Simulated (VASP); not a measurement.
# CsBr (Pm-3m) in VASP: single point with PBEsol

Aim: the single point of CsBr with PBEsol.

All numbers are computed with VASP 6.6.1; they aren't measurements. Logs are shortened: lines on timing, memory, paths and dates and some standing lists are left out, and cuts for length are marked.

## (1) The cell of the first run

The structure is cubic, space group Pm-3m (No. 221). The conventional cell has a = 4.286 Å, b = 4.286 Å, c = 4.286 Å, α = 90.00°, β = 90.00°, γ = 90.00°. Within 4.9 Å of Cs (site symmetry m-3m) lie 8 Br at 3.71 Å and 6 Cs at 4.29 Å. Br (site symmetry m-3m) has 8 Cs at 3.71 Å and 6 Br at 4.29 Å within 4.9 Å.

## (2) Single point, PBEsol

Input file INCAR:

```
PREC = Accurate
ENCUT = 500
EDIFF = 1E-6
ISMEAR = 0
SIGMA = 0.01
LREAL = F
LASPH = T
NELM = 120
ALGO = Normal
ISIF = 2
LWAVE = F
LCHARG = F
GGA = PS
NBANDS = 15
GGA_COMPAT = F
```

Input file KPOINTS:

```
regular mesh
0
Gamma
  4 4 4
```

Input file POSCAR:

```
CsBr
1.0
    4.2860000000      0.0000000000      0.0000000000
    0.0000000000      4.2860000000      0.0000000000
    0.0000000000      0.0000000000      4.2860000000
Cs Br
1 1
Direct
    0.0000000000      0.0000000000      0.0000000000
    0.5000000000      0.5000000000      0.5000000000
```

Potentials or basis: VASP PAW PBE potentials, release 64 (Cs_sv, Br).

Command:

```console
$ cat potpaw_PBE.64/Cs_sv/POTCAR potpaw_PBE.64/Br/POTCAR > POTCAR
$ mpirun -np 1 vasp_std > vasp.out
```

OUTCAR:

```text
PREC = Accurate
   ENCUT = 500
   EDIFF = 1E-6
   ISMEAR = 0
   LREAL = F
   LASPH = T
   NELM = 120
   ISIF = 2
   GGA = PS

 ion  position               nearest neighbor table
   1  0.000  0.000  0.000-
   2  0.500  0.500  0.500-

  LATTYP: Found a simple cubic cell.
 ALAT       =     4.2860000000

  Lattice vectors:

 A1 = (   4.2860000000,   0.0000000000,   0.0000000000)
 A2 = (   0.0000000000,   4.2860000000,   0.0000000000)
 A3 = (   0.0000000000,   0.0000000000,   4.2860000000)

Analysis of symmetry for initial positions (statically):
=====================================================================
 Subroutine PRICEL returns:
 Original cell was already a primitive cell.

 Routine SETGRP: Setting up the symmetry group for a
 simple cubic supercell.

 Subroutine GETGRP returns: Found 48 space group operations
 (whereof 48 operations were pure point group operations)
 out of a pool of 48 trial point group operations.

The static configuration has the point symmetry O_h .

Analysis of symmetry for dynamics (positions and initial velocities):
=====================================================================
 Subroutine PRICEL returns:
 Original cell was already a primitive cell.

 Routine SETGRP: Setting up the symmetry group for a
 simple cubic supercell.

 Subroutine GETGRP returns: Found 48 space group operations
 (whereof 48 operations were pure point group operations)
 out of a pool of 48 trial point group operations.

The dynamic configuration has the point symmetry O_h .

 Subroutine INISYM returns: Found 48 space group operations
 (whereof 48 operations are pure point group operations),
 and found     1 'primitive' translations

----------------------------------------------------------------------------------------

                                     Primitive cell

  volume of cell :      78.7329

  direct lattice vectors                    reciprocal lattice vectors
     4.286000000  0.000000000  0.000000000     0.233317779  0.000000000  0.000000000
     0.000000000  4.286000000  0.000000000     0.000000000  0.233317779  0.000000000
     0.000000000  0.000000000  4.286000000     0.000000000  0.000000000  0.233317779

  length of vectors
     4.286000000  4.286000000  4.286000000     0.233317779  0.233317779  0.233317779

  position of ions in fractional coordinates (direct lattice)
     0.000000000  0.000000000  0.000000000
     0.500000000  0.500000000  0.500000000

  ion indices of the primitive-cell ions
   primitive index   ion index
                 1           1
                 2           2

----------------------------------------------------------------------------------------

 KPOINTS: regular mesh

Automatic generation of k-mesh.
 Grid dimensions read from file:
 generate k-points for:    4    4    4

 Generating k-lattice:

  Cartesian coordinates                     Fractional coordinates (reciprocal lattice)
     0.058329445  0.000000000  0.000000000     0.250000000  0.000000000  0.000000000
     0.000000000  0.058329445  0.000000000     0.000000000  0.250000000  0.000000000
     0.000000000  0.000000000  0.058329445     0.000000000  0.000000000  0.250000000

  Length of vectors
     0.058329445  0.058329445  0.058329445

  Shift w.r.t. Gamma in fractional coordinates (k-lattice)
     0.000000000  0.000000000  0.000000000

 Subroutine IBZKPT returns following result:
 ===========================================

 Found     10 irreducible k-points:

 Following reciprocal coordinates:
            Coordinates               Weight
  0.000000  0.000000  0.000000      1.000000
  0.250000  0.000000  0.000000      6.000000
  0.500000  0.000000  0.000000      3.000000
  0.250000  0.250000  0.000000     12.000000
  0.500000  0.250000  0.000000     12.000000
  0.500000  0.500000  0.000000      3.000000
  0.250000  0.250000  0.250000      8.000000
  0.500000  0.250000  0.250000     12.000000
  0.500000  0.500000  0.250000      6.000000
  0.500000  0.500000  0.500000      1.000000
   k-points           NKPTS =     10   k-points in BZ     NKDIM =     10   number of bands    NBANDS=     15
   number of dos      NEDOS =    301   number of ions     NIONS =      2
   total plane-waves  NPLWV =  32768
   dimension x,y,z NGX =    32 NGY =   32 NGZ =   32
   dimension x,y,z NGXF=    64 NGYF=   64 NGZF=   64
   ions per type =               1   1
   NGX,Y,Z   is equivalent  to a cutoff of  12.41, 12.41, 12.41 a.u.
   NGXF,Y,Z  is equivalent  to a cutoff of  24.82, 24.82, 24.82 a.u.
 SYSTEM =  unknown system
   PREC   = accura    normal or accurate (medium, high low for compatibility)
   ISTART =      0    job   : 0-new  1-cont  2-samecut
   ICHARG =      2    charge: 1-file 2-atom 10-const
   ISPIN  =      1    spin polarized calculation?
   LNONCOLLINEAR =      F non collinear calculations
   LSORBIT =      F    spin-orbit coupling
   LASPH  =      T    aspherical Exc in radial PAW
   ENCUT  =  500.0 eV  36.75 Ry    6.06 a.u.   7.81  7.81  7.81*2*pi/ulx,y,z
   NELM   =    120;   NELMIN=  2; NELMDL= -5     # of ELM steps
   EDIFF  = 0.1E-05   stopping-criterion for ELM
   LREAL  =      F    real-space projection
   EDIFFG = 0.1E-04   stopping-criterion for IOM
   NSW    =      0    number of steps for IOM
   IBRION =     -1    ionic relax: 0-MD 1-quasi-New 2-CG
   NFREE  =      0    steps in history (QN), initial steepest desc. (CG)
   ISIF   =      2    stress and relaxation
   ISYM   =      2    0-nonsym 1-usesym 2-fastsym
   POTIM  = 0.5000    time-step for ionic-motion
   TEBEG  =    0.0;   TEEND  =   0.0 temperature during run
   PSTRESS=    0.0 pullay stress
   NELECT =      16.0000    total number of electrons
   NUPDOWN=      -1.0000    fix difference up-down
   EMIN   =  10.00;   EMAX   =-10.00  energy-range for DOS
   EFERMI =   0.00;   METHOD = LEGACY
   ISMEAR =     0;   SIGMA  =   0.01  broadening in eV -4-tet -1-fermi 0-gaus
   EFERMI_NEDOS =   21; number of points for ismear=-14 and -15
   IALGO  =     38    algorithm
   IMIX   =      4    mixing-type and parameters
     AMIX     =   0.40;   BMIX     =  1.00
     AMIX_MAG =   1.60;   BMIX_MAG =  1.00
  volume/ion in A,a.u.               =      39.37       265.66
  Fermi-wavevector in a.u.,A,eV,Ry     =   0.962489  1.818841 12.604247  0.926386
  Thomas-Fermi vector in A             =   2.091953
   LORBIT       =      0    0 simple, 1 ext, 2 COOP (PROOUT), +10 PAW based schemes
   GGA     = PS    functional components
   LHFCALC =     F    Hartree Fock is set to
   AEXX    =    0.0000 exact exchange contribution
   IVDW    =     0    specifies the selected vdW correction
   LEPSILON=     F    determine dielectric tensor
   LRPA    =     F    only Hartree local field effects (RPA)
 non-spin polarized calculation
 Gauss-broadening in eV      SIGMA  =   0.01
  energy-cutoff  :      500.00
  volume of cell :       78.73
 maximum number of plane-waves:      2016
 NGX is ok and might be reduce to    32
   NGX = 15   NGY = 15   NGZ = 15

 number of electron      15.9999999 magnetization

 Free energy of the ion-electron system (eV)
  ---------------------------------------------------
  ext. energy  EPLUGINS =         0.00000000
  ---------------------------------------------------
  free energy    TOTEN  =        -6.34345809 eV

  energy without entropy =       -6.34345809  energy(sigma->0) =       -6.34345809

 E-fermi :  -0.2933     XC(G=0):  -8.2772

 val. band max:       -0.4097412479   @ k =   0.0000   0.0000   0.0000
 cond. band min:       3.9153968802   @ k =   0.0000   0.0000   0.0000
 fundamental gap:      4.3251381282
 Fermi energy:        -0.2932646856

 k-point     1 :       0.0000    0.0000    0.0000
  band No.  band energies     occupation
      1     -20.1640      2.00000
      2     -12.7929      2.00000
      3      -6.7391      2.00000
      4      -6.7391      2.00000
      5      -6.7391      2.00000
      6      -0.4097      2.00000
      7      -0.4097      2.00000
      8      -0.4097      2.00000
      9       3.9154      0.00000
     10       4.3893      0.00000
     11       4.3893      0.00000
     12       8.6932      0.00000
     13       8.6932      0.00000
     14       8.6932      0.00000
     15      11.6257      0.00000

 k-point     2 :       0.2500    0.0000    0.0000
  band No.  band energies     occupation
      1     -20.1368      2.00000
      2     -12.8007      2.00000
      3      -6.9493      2.00000
      4      -6.6848      2.00000
      5      -6.6848      2.00000
      6      -1.1932      2.00000
      7      -0.5167      2.00000
      8      -0.5167      2.00000
      9       4.7834      0.00000
     10       5.2439      0.00000
     11       5.6636      0.00000
     12       8.4407      0.00000
     13       8.4407      0.00000
     14       9.0021      0.00000
     15       9.3166      0.00000

 k-point     3 :       0.5000    0.0000    0.0000
  band No.  band energies     occupation
      1     -20.1091      2.00000
      2     -12.8110      2.00000
      3      -7.1324      2.00000
      4      -6.6286      2.00000
      5      -6.6286      2.00000
      6      -1.7788      2.00000
      7      -0.6287      2.00000
      8      -0.6287      2.00000
      9       5.4255      0.00000
     10       6.7959      0.00000
     11       7.1903      0.00000
     12       7.7686      0.00000
     13       8.4367      0.00000
     14       8.4367      0.00000
     15       9.4326      0.00000

 k-point     4 :       0.2500    0.2500    0.0000
  band No.  band energies     occupation
      1     -20.1114      2.00000
      2     -12.7756      2.00000
      3      -7.0569      2.00000
      4      -6.8971      2.00000
      5      -6.6404      2.00000
      6      -1.2207      2.00000
      7      -0.7608      2.00000
      8      -0.5176      2.00000
      9       5.2436      0.00000
     10       5.5856      0.00000
     11       6.4802      0.00000
     12       7.5092      0.00000
     13       8.1336      0.00000
     14       8.6933      0.00000
     15       9.8149      0.00000

 k-point     5 :       0.5000    0.2500    0.0000
  band No.  band energies     occupation
      1     -20.0858      2.00000
      2     -12.7514      2.00000
      3      -7.2361      2.00000
      4      -7.0129      2.00000
      5      -6.5949      2.00000
      6      -1.3744      2.00000
      7      -0.8389      2.00000
      8      -0.5237      2.00000
      9       5.3318      0.00000
     10       5.7701      0.00000
     11       7.4304      0.00000
     12       7.4568      0.00000
     13       7.5693      0.00000
     14       8.9952      0.00000
     15      10.2025      0.00000

 k-point     6 :       0.5000    0.5000    0.0000
  band No.  band energies     occupation
      1     -20.0623      2.00000
      2     -12.6893      2.00000
      3      -7.3462      2.00000
      4      -7.3462      2.00000
      5      -6.5606      2.00000
      6      -0.9954      2.00000
      7      -0.9954      2.00000
      8      -0.4107      2.00000
      9       4.7278      0.00000
     10       4.9648      0.00000
     11       6.7492      0.00000
     12       6.7492      0.00000
     13      10.5712      0.00000
     14      10.5712      0.00000
     15      10.7903      0.00000

 k-point     7 :       0.2500    0.2500    0.2500
  band No.  band energies     occupation
      1     -20.0875      2.00000
      2     -12.7387      2.00000
      3      -6.9817      2.00000
      4      -6.9817      2.00000
      5      -6.9151      2.00000
      6      -0.9700      2.00000
      7      -0.9645      2.00000
      8      -0.9645      2.00000
      9       6.3883      0.00000
     10       6.5425      0.00000
     11       6.5425      0.00000
     12       7.0451      0.00000
     13       7.4571      0.00000
     14       7.4571      0.00000
     15      11.7868      0.00000

 k-point     8 :       0.5000    0.2500    0.2500
  band No.  band energies     occupation
      1     -20.0632      2.00000
      2     -12.7015      2.00000
      3      -7.2414      2.00000
      4      -6.9833      2.00000
      5      -6.9026      2.00000
      6      -1.3160      2.00000
      7      -1.1716      2.00000
      8      -0.7425      2.00000
      9       6.0492      0.00000
     10       6.2783      0.00000
     11       6.6278      0.00000
     12       7.5645      0.00000
     13       8.1765      0.00000
     14       9.0398      0.00000
     15      11.1671      0.00000

 k-point     9 :       0.5000    0.5000    0.2500
  band No.  band energies     occupation
      1     -20.0404      2.00000
      2     -12.6500      2.00000
      3      -7.2530      2.00000
      4      -7.2530      2.00000
      5      -6.8709      2.00000
      6      -1.3135      2.00000
      7      -1.3135      2.00000
      8      -1.0960      2.00000
      9       6.1844      0.00000
     10       6.3669      0.00000
     11       7.0928      0.00000
     12       7.0928      0.00000
     13       9.7863      0.00000
     14       9.7863      0.00000
     15      10.8875      0.00000

 k-point    10 :       0.5000    0.5000    0.5000
  band No.  band energies     occupation
      1     -20.0182      2.00000
      2     -12.6099      2.00000
      3      -7.1531      2.00000
      4      -7.1531      2.00000
      5      -7.1531      2.00000
      6      -1.6230      2.00000
      7      -1.6230      2.00000
      8      -1.6230      2.00000
      9       7.8542      0.00000
     10       7.8542      0.00000
     11       7.8542      0.00000
     12       8.6264      0.00000
     13       8.6264      0.00000
     14       8.6264      0.00000
     15      10.9962      0.00000

------------------------ aborting loop because EDIFF is reached ----------------------------------------

  FORCE on cell =-STRESS in cart. coord.  units (eV):
  Direction    XX          YY          ZZ          XY          YZ          ZX
  --------------------------------------------------------------------------------------
  -------------------------------------------------------------------------------------
  Total       -0.1891787     -0.1891787     -0.1891787      0.0000000      0.0000000      0.0000000
  in kB       -3.8496954     -3.8496954     -3.8496954      0.0000000      0.0000000      0.0000000
  external PRESSURE =      -3.8496954 kB  Pullay stress =       0.0000000 kB

 VOLUME and BASIS-vectors are now :
 -----------------------------------------------------------------------------
  energy-cutoff  :      500.00
  volume of cell :       78.73
      direct lattice vectors                 reciprocal lattice vectors
     4.286000000  0.000000000  0.000000000     0.233317779  0.000000000  0.000000000
     0.000000000  4.286000000  0.000000000     0.000000000  0.233317779  0.000000000
     0.000000000  0.000000000  4.286000000     0.000000000  0.000000000  0.233317779

 POSITION                                       TOTAL-FORCE (eV/Angst)
 -----------------------------------------------------------------------------------
      0.00000      0.00000      0.00000         0.000000      0.000000      0.000000
      2.14300      2.14300      2.14300         0.000000      0.000000      0.000000
 -----------------------------------------------------------------------------------
    total drift:                                0.000000      0.000000     -0.000000

  FREE ENERGIE OF THE ION-ELECTRON SYSTEM (eV)
  ---------------------------------------------------
  free  energy   TOTEN  =        -6.3434580894 eV

  energy  without entropy=       -6.3434580894  energy(sigma->0) =       -6.34345809
```

Run time: 7.3 s. Hardware: 1 thread of Intel Xeon Platinum 8124M at 3.00GHz (Skylake/Cascade Lake), shared host; peak memory 0.17 GiB.

What came out:

* Free energy: -6.3435 eV
* Pressure: -0.4 GPa
* Band gap on the k mesh: 4.33 eV, direct

Levels at points of the mesh, in eV from the valence-band top:
```csv
k point,band 5,band 6,band 7,band 8,band 9,band 10,band 11,band 12
"(0.00, 0.00, 0.00)",-6.33,0.00,0.00,0.00,4.33,4.80,4.80,9.10
"(0.50, 0.00, 0.00)",-6.22,-1.37,-0.22,-0.22,5.84,7.21,7.60,8.18
"(0.50, 0.50, 0.00)",-6.15,-0.59,-0.59,0.00,5.14,5.37,7.16,7.16
"(0.50, 0.50, 0.50)",-6.74,-1.21,-1.21,-1.21,8.26,8.26,8.26,9.04
```

Caveat: the PAW data sets were made with another functional, which shifts forces and pressure a little; spin-orbit coupling is left out, which moves the levels of the heavy elements. A hybrid or GW would open this gap; PBEsol tends to underestimate it.
